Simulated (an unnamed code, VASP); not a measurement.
## One calculation of Si, two programs

```xyz
8
Lattice="6.8787 -1.9109 -0.0337 6.8787 1.9109 -0.0337 -0.7735 0.0000 6.4668" Properties=species:S:1:pos:R:3 pbc="T T T"
Si    0.0896    0.0987    5.6490
Si   12.8943    0.0987    0.7503
Si    7.1880    0.1094    4.1892
Si    5.7959    0.1094    2.2102
Si    2.8847   -0.2759    0.3547
Si   10.0992   -0.2759    6.0447
Si    9.5490    0.0679    3.7379
Si    3.4349    0.0679    2.6615
```

Change from the starting cell: mode 4 frozen in at -0.279 Å, strain +e along z and -e/2 along x and y +0.0233.

Alike in both runs: task single point; functional PBE; k mesh 10 × 10 × 6; occupations gaussian, width 0.03 eV; no spin polarisation.

```csv
,VASP,unnamed code
version,VASP 6.6.1,unnamed code
potentials or method,"VASP PAW PBE potentials, release 64 (Si)","scalar-relativistic, plane waves, PAW"
plane-wave cutoff (eV),520,420
valence electrons in the cell,32,32
```

|  | VASP | unnamed code | unnamed code less VASP |
| --- | --- | --- | --- |
| gap on the k mesh at the Fermi level (eV) | 0.60 | 0.60 | -0.001 |
| least direct gap on the mesh (eV) | 1.01 | 1.01 | -0.003 |
| pressure (GPa) | -0.7 | -0.7 | +0.06 |
| traceless stress, the component that is largest in VASP (GPa) | -3.17 | -3.17 | +0.006 |
| rms of the force components (eV/Å) | 0.217 | 0.218 | +0.0005 |

Atom by atom the forces differ by 0.002 eV/Å (rms over components). With one functional, cell and mesh, what is left measures potentials, basis and numerics.

Time and hardware:

- unnamed code: 19 s of wall time on 4 threads of an Arm Neoverse V1, started by `dft run input.yaml --threads 4 --pin off --max-ram 8192MiB --backend cpu --events-out ev --progress --plain --runs-dir out`.

Each run was timed once on a host shared with other jobs, which can slow it. A run may also have computed things that aren't shown. The unnamed code was a development build.
